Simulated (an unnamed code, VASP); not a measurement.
# Two plane-wave programs on BaTiO3

```
CELL_PARAMETERS angstrom
3.87427 0.00000 0.00000
0.00000 3.87427 0.00000
0.00000 0.00000 3.87427
ATOMIC_POSITIONS crystal
Ba 0.00000 0.00000 0.00000
Ti 0.50000 0.50000 0.50000
O 0.50000 0.50000 0.00000
O 0.50000 0.00000 0.50000
O 0.00000 0.50000 0.50000
```

Change from the starting cell: hydrostatic strain -3.0%.

Alike in both runs: task single point; functional HSE06; k mesh 4 × 4 × 4; no spin polarisation.

|  | VASP | unnamed code |
| --- | --- | --- |
| version | VASP 6.6.1 | unnamed code |
| potentials or method | VASP PAW PBE potentials, release 64 (Ba_sv, Ti_sv, O) | plane waves, PAW |
| plane-wave cutoff (eV) | 520 | 420 |
| occupations | gaussian, width 0.01 eV | fixed |
| valence electrons in the cell | 40 | 40 |

```csv
,VASP,unnamed code,unnamed code less VASP
gap on the k mesh at the Fermi level (eV),3.37,3.42,+0.047
pressure (GPa),19.7,17.4,-2.36
```

The unnamed code's warnings: stress exchange threshold loose, stress scf threshold loose.

Spin-orbit coupling is off throughout.

Cost of the runs:

|  | VASP | unnamed code |
| --- | --- | --- |
| wall time | not given | 44 s |
| run on | 1 core | 2 threads |
| processor | Intel Xeon Platinum 8259CL (Skylake/Cascade Lake) | AMD EPYC 7R13 (Zen 3) |
| GPUs | none | 1 NVIDIA H100 GPU |
| launch command | `mpirun -np 1 vasp_std > vasp.out` | not recorded |

Each run was timed once on a host shared with other jobs, which can slow it. A time includes anything else that the run computed. The unnamed code was a development build.
